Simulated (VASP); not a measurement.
Write the native input for VASP 6.6.1 that does the following.

| Property | Result |
| --- | --- |
| Task | single point |
| Functional | PBEsol |
| Potentials or basis | VASP PAW PBE potentials, release 64 (Li_sv, F) |
| Cutoff | 750 eV |
| k mesh | 10 × 10 × 10 |
| Occupations | gaussian, width 0.02 eV |
| Spin | no spin polarisation |
| Dipole correction | no |
| Further INCAR settings | ALGO = Normal; EDIFF = 1e-06; NBANDS = 12 |

The structure of LiF lies in POSCAR:

```
LiF
1.0
    0.0000000000      2.0031739681      2.0031739681
    2.0031739681      0.0000000000      2.0031739681
    2.0031739681      2.0031739681      0.0000000000
Li F
1 1
Direct
    0.0000000000      0.0000000000      0.0000000000
    0.5000000000      0.5000000000      0.5000000000
```

The input as run:

INCAR

```
PREC = Accurate
ENCUT = 750
EDIFF = 1E-6
ISMEAR = 0
SIGMA = 0.02
LREAL = F
LASPH = T
NELM = 120
ALGO = Normal
ISIF = 2
LWAVE = F
LCHARG = F
GGA = PS
NBANDS = 12
GGA_COMPAT = F
```

KPOINTS

```
regular mesh
0
Gamma
  10 10 10
```

Potentials or basis: VASP PAW PBE potentials, release 64 (Li_sv, F).

Command:

```sh
$ cat potpaw_PBE.64/Li_sv/POTCAR potpaw_PBE.64/F/POTCAR > POTCAR
$ mpirun -np 1 vasp_std > vasp.out
```

Results of the run:

```json
{
  "Pressure": "-0.3 GPa",
  "Band gap on the k mesh": "9.05 eV"
}
```

Caveat: the PAW data sets were made with another functional, which shifts forces and pressure a little.

Run time: 11 s on 1 thread of AMD EPYC 7R13 Processor (Zen 3), on a shared host, peak memory 0.12 GiB.
